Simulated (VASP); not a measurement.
# CrSi23C24 (a cell with a defect) in VASP: single point with PBE

Aim: the single point of CrSi23C24 (a cell with a defect) with PBE.

Everything below comes from runs of VASP 6.6.1. Logs are shortened: lines on timing, memory, paths and dates and some standing lists are left out, and cuts for length are marked.

## 1. The cell of the first run

The cell holds a defect, 48 atoms: a = 6.152 Å, b = 9.228 Å, c = 10.096 Å, α = 90.00°, β = 90.00°, γ = 120.00°.

## 2. Single point, PBE, collinear spin, ferromagnetic start

The input, INCAR:

```
SYSTEM = CrSi23C24
  PREC = Accurate
  ENCUT = 520
  EDIFF = 1E-7
  ISMEAR = -1
  SIGMA = 0.01
  LREAL = Auto
  LASPH = .True.
  NELM = 150
  ALGO = Normal
  ISIF = 2
  LWAVE = .False.
  LCHARG = .False.
  ISPIN = 2
  MAGMOM = 3 0 0 0 0 0 0 0 0 0 0 0 0 0 0 0 0 0 0 0 0 0 0 0 0 0 0 0 0 0 0 0 0 0 0 0 0 0 0 0 0 0 0 0 0 0 0 0
  LORBIT = 11
  LMAXMIX = 4
  GGA = PE
  NELECT = 201.0
  NBANDS = 134
  LUSENCCL = .False.
```

The input, KPOINTS:

```
regular mesh
0
Gamma
  4 3 2
  0 0 0
```

The input, POSCAR:

```
CrSi23C24
1.0
    6.1520000000      0.0000000000      0.0000000000
   -4.6140000000      7.9916824260      0.0000000000
    0.0000000000      0.0000000000     10.0960000000
Cr Si C
1 23 24
Direct
    0.1664105738      0.2228073557     -0.0018620965
    0.1665582643      0.2222044802      0.5029171368
    0.1667311248      0.5546811760      0.0022475390
    0.1663797837      0.5556056745      0.5026378262
    0.1687760785      0.8908856161      0.0025109270
    0.1668081918      0.8887393493      0.5028623863
    0.6662732590      0.2219581847      0.0026323377
    0.6665873930      0.2221211761      0.5025921703
    0.6673850953      0.5565015992      0.0018766760
    0.6673416813      0.5558281728      0.5025437547
    0.6651177041      0.8883021577      0.0021198876
    0.6660489199      0.8884246040      0.5029688066
    0.3323812455      0.1115041357      0.2522284935
    0.3348730835      0.1104753131      0.7535212060
    0.3326456933      0.4433142086      0.2520312521
    0.3353916784      0.4468950263      0.7533995675
    0.3329106830      0.7774252063      0.2522191367
    0.3324036748      0.7771429556      0.7545130650
    0.8344777269      0.1111906288      0.2520616169
    0.8303535218      0.1099903384      0.7536243369
    0.8329677793      0.4439490398      0.2517496393
    0.8334427109      0.4442794162      0.7532347135
    0.8336350000      0.7780292306      0.2519496740
    0.8339301373      0.7778122692      0.7537230803
    0.1663691080      0.2219965946      0.1969263562
    0.1666812345      0.2224538328      0.6918196668
    0.1664266960      0.5553176626      0.1907508505
    0.1657540205      0.5556971582      0.6897365867
    0.1670939988      0.8888633918      0.1909022581
    0.1664111346      0.8883550052      0.6900789817
    0.6661791972      0.2216589016      0.1909289695
    0.6673753616      0.2230459286      0.6893938257
    0.6672505256      0.5559479057      0.1904655202
    0.6683495112      0.5559290445      0.6897389303
    0.6656388362      0.8882303767      0.1906558797
    0.6657289021      0.8876432009      0.6903332858
    0.3336369886      0.1106648921      0.4413662753
    0.3413103548      0.1056724029      0.9377048236
    0.3341527413      0.4453542986      0.4412847872
    0.3460519822      0.4600284698      0.9368330619
    0.3330152652      0.7775403308      0.4403786530
    0.3289800308      0.7752614665      0.9416477482
    0.8320183422      0.1103929687      0.4413299208
    0.8146973086      0.1036499205      0.9377894465
    0.8332269972      0.4443160615      0.4397957013
    0.8333410669      0.4443619726      0.9406208148
    0.8336388337      0.7780324491      0.4401847828
    0.8368405579      0.7795184487      0.9409156351
```

Potentials or basis: VASP PAW PBE potentials, release 64 (Cr_pv, Si, C).

Launch:

```console
$ cat potpaw_PBE.64/Cr_pv/POTCAR potpaw_PBE.64/Si/POTCAR potpaw_PBE.64/C/POTCAR > POTCAR
$ mpirun -np 1 vasp_std > vasp.out
```

OUTCAR:

```text
SYSTEM = CrSi23C24
   PREC = Accurate
   ENCUT = 520
   EDIFF = 1E-7
   ISMEAR = -1
   LREAL = Auto
   LASPH = .True.
   NELM = 150
   ISIF = 2
   ISPIN = 2
   LORBIT = 11
   GGA = PE
   NELECT = 201.0

 ion  position               nearest neighbor table
   1  0.166  0.223  0.998-  38 1.97  44 1.97  40 1.99  25 2.01  20 3.05  16 3.05  14 3.05   3 3.06
                             5 3.07   7 3.07   7 3.08   9 3.08  11 3.09  15 3.11  19 3.11  13 3.12
   2  0.167  0.222  0.503-  37 1.89  43 1.89  39 1.89  26 1.91   8 3.08   8 3.08   4 3.08   6 3.08
                            12 3.08  10 3.08  13 3.09  15 3.09  19 3.09  14 3.10  20 3.10  16 3.10
   3  0.167  0.555  0.002-  40 1.84  42 1.87  46 1.88  27 1.90   1 3.06  16 3.07  18 3.07   9 3.07
                            11 3.07   7 3.07  22 3.08   9 3.08  15 3.08  21 3.08  17 3.09   5 3.10
   4  0.166  0.556  0.503-  39 1.88  41 1.88  45 1.88  28 1.89  10 3.07  12 3.07   6 3.07   8 3.08
                             2 3.08  10 3.08  17 3.09  16 3.09  22 3.09  21 3.09  15 3.10  18 3.10
   5  0.169  0.891  0.003-  38 1.84  48 1.87  42 1.88  29 1.90   7 3.06  11 3.07  14 3.07   1 3.07
                            18 3.07  13 3.08  24 3.08   9 3.09  11 3.09  17 3.09  23 3.09   3 3.10
   6  0.167  0.889  0.503-  37 1.88  41 1.88  47 1.88  30 1.89  10 3.07  12 3.07   4 3.07   8 3.08
                             2 3.08  12 3.08  14 3.09  17 3.09  24 3.09  23 3.09  13 3.09  18 3.10
   7  0.666  0.222  0.003-  38 1.85  44 1.86  46 1.88  31 1.90   5 3.06  14 3.07   1 3.07  20 3.07
                             3 3.07  11 3.08  21 3.08   1 3.08  22 3.08   9 3.08  13 3.08  19 3.08
   8  0.667  0.222  0.503-  37 1.88  43 1.88  45 1.89  32 1.89   2 3.08   6 3.08   4 3.08   2 3.08
                            10 3.08  12 3.08  14 3.09  20 3.09  22 3.09  21 3.09  13 3.09  19 3.09
   9  0.667  0.557  0.002-  40 1.84  46 1.88  48 1.89  33 1.90  24 3.07  11 3.07  16 3.07   3 3.07
[... 53 lines left out ...]
  47  0.834  0.778  0.440-  10 1.88   6 1.88  12 1.88  23 1.90
  48  0.837  0.780  0.941-   5 1.87   9 1.89  11 1.89  24 1.89

  LATTYP: Found a simple monoclinic cell.
 ALAT       =     6.1520000000
 B/A-ratio  =     1.6410923277
 C/A-ratio  =     1.3228756555
 COS(beta)  =    -0.1889822365

  Lattice vectors:

 A1 = (   6.1520000000,   0.0000000000,   0.0000000000)
 A2 = (   0.0000000000,   0.0000000000,  10.0960000000)
 A3 = (  -1.5380000000,  -7.9916824260,   0.0000000000)

Analysis of symmetry for initial positions (statically):
=====================================================================
 Subroutine PRICEL returns:
 Original cell was already a primitive cell.

 Routine SETGRP: Setting up the symmetry group for a
 simple monoclinic supercell.

 Subroutine GETGRP returns: Found  1 space group operations
 (whereof  1 operations were pure point group operations)
 out of a pool of  4 trial point group operations.

The static configuration has the point symmetry C_1 .

Analysis of symmetry for dynamics (positions and initial velocities):
=====================================================================
 Subroutine PRICEL returns:
 Original cell was already a primitive cell.

 Routine SETGRP: Setting up the symmetry group for a
 simple monoclinic supercell.
[... 260 lines left out ...]
  band No.  band energies     occupation
      1     -31.9632      1.00000
      2     -31.7544      1.00000
      3     -31.6475      1.00000
      4      -7.3403      1.00000
      5      -6.1927      1.00000
      6      -6.0579      1.00000
[... 1599 lines left out ...]
    111      12.6336      0.00000
    112      12.7522      0.00000
 Fermi energy:        10.2578292243

 spin component 2

 k-point     1 :       0.0000    0.0000    0.0000
  band No.  band energies     occupation
      1     -34.3689      1.00000
      2     -34.2757      1.00000
      3     -34.2352      1.00000
      4      -7.3519      1.00000
      5      -6.2010      1.00000
      6      -6.0780      1.00000
[... 1599 lines left out ...]
    111      12.5287      0.00000
    112      12.7269      0.00000
 [bands above 112 left out]

------------------------ aborting loop because EDIFF is reached ----------------------------------------

  FORCE on cell =-STRESS in cart. coord.  units (eV):
  Direction    XX          YY          ZZ          XY          YZ          ZX
  --------------------------------------------------------------------------------------
  -------------------------------------------------------------------------------------
  Total       27.9291956     29.6297107     24.6761334      0.2963794      0.0253510     -0.0528550
  in kB       90.1498739     95.6387976     79.6496377      0.9566537      0.0818281     -0.1706053
  external PRESSURE =      88.4794364 kB  Pullay stress =       0.0000000 kB

 VOLUME and BASIS-vectors are now :
 -----------------------------------------------------------------------------
  energy-cutoff  :      520.00
  volume of cell :      496.37
      direct lattice vectors                 reciprocal lattice vectors
     6.152000000  0.000000000  0.000000000     0.162548765  0.093847573 -0.000000000
    -4.614000000  7.991682426  0.000000000     0.000000000  0.125130097  0.000000000
     0.000000000  0.000000000 10.096000000     0.000000000 -0.000000000  0.099049128

 POSITION                                       TOTAL-FORCE (eV/Angst)
 -----------------------------------------------------------------------------------
     -0.00428      1.78061     10.07720        -0.002799      0.006154      0.006531
     -0.00059      1.77579      5.07745        -0.000962      0.000365      0.002055
     -1.53357      4.43284      0.02269         0.001456     -0.005418      0.005956
     -1.54000      4.44022      5.07463         0.001885     -0.000801      0.001680
     -3.07224      7.11967      0.02535         0.000560      0.000032      0.005961
     -3.07444      7.10252      5.07690         0.001370      0.004374      0.001787
[... 40 lines left out ...]
      1.53870      6.21779      4.44411         0.000871     -0.000328     -0.003418
      1.55154      6.22966      9.49948        -0.000830     -0.000421      0.000588
 -----------------------------------------------------------------------------------
    total drift:                                0.011768     -0.010706     -0.092522

  FREE ENERGIE OF THE ION-ELECTRON SYSTEM (eV)
  ---------------------------------------------------
  free  energy   TOTEN  =      -352.6679610292 eV

  energy  without entropy=     -352.6665985038  energy(sigma->0) =     -352.66727977

 total charge

# of ion       s       p       d       tot
------------------------------------------
    1        0.403   6.365   4.276  11.044
    2        0.711   0.966   0.000   1.676
    3        0.713   0.987   0.000   1.699
    4        0.711   0.976   0.000   1.687
    5        0.714   0.984   0.000   1.698
    6        0.711   0.976   0.000   1.687
[... 40 lines left out ...]
   47        0.839   1.714   0.000   2.553
   48        0.842   1.715   0.000   2.558
--------------------------------------------------
tot         36.965  69.925   4.276 111.166

 magnetization (x)

# of ion       s       p       d       tot
------------------------------------------
    1       -0.022  -0.037  -2.419  -2.478
    2       -0.000  -0.001   0.000  -0.001
    3       -0.005  -0.009   0.000  -0.013
    4       -0.000  -0.000   0.000  -0.001
    5       -0.006  -0.009   0.000  -0.015
    6       -0.000  -0.000   0.000  -0.001
[... 40 lines left out ...]
   47       -0.000  -0.000   0.000  -0.000
   48       -0.002  -0.001   0.000  -0.003
--------------------------------------------------
tot         -0.069  -0.032  -2.419  -2.520
```

It took 4 min on 1 × NVIDIA H100 80GB with 1 thread of Intel Xeon 8481C, shared host; peak memory 2.2 GiB.

Results:

| Property | Result |
| --- | --- |
| Free energy | -352.6680 eV |
| Largest force | 0.039 eV/Å |
| Net moment | -3.00 μB per cell |
| Site moments | Cr -2.48; Si -0.00, -0.01, -0.03 (each value once); C +0.04, +0.00, -0.00, +0.02, -0.01 (each value once) μB |
| Valence electrons inside the program's atomic spheres | Cr 11.04; Si 1.68, 1.70, 1.69 (each value once); C 2.55, 2.54, 2.56, 2.57 (each value once) |

Forces in eV/Å, atoms in the order of the input:
```
Cr  -0.003  0.006  0.007
Si  -0.001  0.000  0.002
Si   0.001 -0.005  0.006
Si   0.002 -0.001  0.002
Si   0.001  0.000  0.006
Si   0.001  0.004  0.002
Si   0.001 -0.006  0.004
Si  -0.002 -0.004  0.003
Si  -0.004 -0.002  0.006
Si  -0.003 -0.002  0.001
Si  -0.001  0.000  0.007
Si  -0.001  0.003 -0.001
Si  -0.010  0.001 -0.004
Si   0.000 -0.001  0.008
Si   0.000 -0.003 -0.006
Si  -0.002 -0.001  0.012
Si   0.003  0.005  0.006
Si   0.001 -0.001 -0.002
Si   0.010  0.001 -0.006
Si  -0.003  0.002  0.008
Si   0.000  0.002  0.002
Si   0.002 -0.001  0.004
Si  -0.002  0.003  0.004
Si   0.002  0.000  0.004
C    0.002 -0.008  0.038
C   -0.002  0.000  0.011
C   -0.002  0.005 -0.012
C   -0.005  0.004 -0.010
C    0.005 -0.004 -0.013
C    0.007 -0.005 -0.011
C    0.000 -0.001 -0.007
C   -0.005  0.006 -0.004
C   -0.005  0.001 -0.006
C   -0.006  0.008 -0.007
C    0.007 -0.006 -0.004
C    0.005 -0.001 -0.006
C    0.000  0.003 -0.002
C    0.019 -0.020 -0.002
C    0.004  0.001 -0.006
C    0.002  0.027 -0.009
C   -0.001 -0.001 -0.003
C    0.004  0.009 -0.002
C   -0.010 -0.001 -0.006
C   -0.021 -0.020  0.001
C    0.003 -0.004 -0.008
C    0.005  0.006 -0.006
C    0.001  0.000 -0.003
C   -0.001  0.000  0.001
```

Levels at points of the mesh, in eV from the Fermi level:
Spin up:
| k point | band 96 | band 97 | band 98 | band 99 | band 100 | band 101 | band 102 | band 103 |
| --- | --- | --- | --- | --- | --- | --- | --- | --- |
| (0.00, 0.00, 0.00) | -2.53 | -2.27 | -2.16 | -2.16 | 0.48 | 0.68 | 0.91 | 0.99 |
| (0.50, 0.00, 0.00) | -2.96 | -2.80 | -2.73 | -2.35 | 0.35 | 0.44 | 1.00 | 1.24 |
| (0.00, 0.00, 0.50) | -2.39 | -2.39 | -2.31 | -2.29 | 0.61 | 0.68 | 0.86 | 0.93 |
| (0.50, 0.00, 0.50) | -3.06 | -3.04 | -2.79 | -2.37 | 0.81 | 0.91 | 0.96 | 1.24 |
Spin down:
```tsv
k point	band 99	band 100	band 101	band 102	band 103	band 104	band 105	band 106
(0.00, 0.00, 0.00)	-2.20	-1.44	-1.26	-0.02	0.13	0.48	0.86	1.25
(0.50, 0.00, 0.00)	-2.63	-1.43	-1.11	-0.23	0.23	0.32	0.80	0.90
(0.00, 0.00, 0.50)	-2.34	-1.41	-1.21	-0.07	0.04	0.50	0.95	1.16
(0.50, 0.00, 0.50)	-2.67	-1.41	-1.09	-0.24	0.29	0.40	1.56	1.61
```

Caveat: the cell carries a net charge on a neutralising background, which shifts energy and pressure; the cell is charged against a uniform background, so pressure and absolute levels hang on convention.
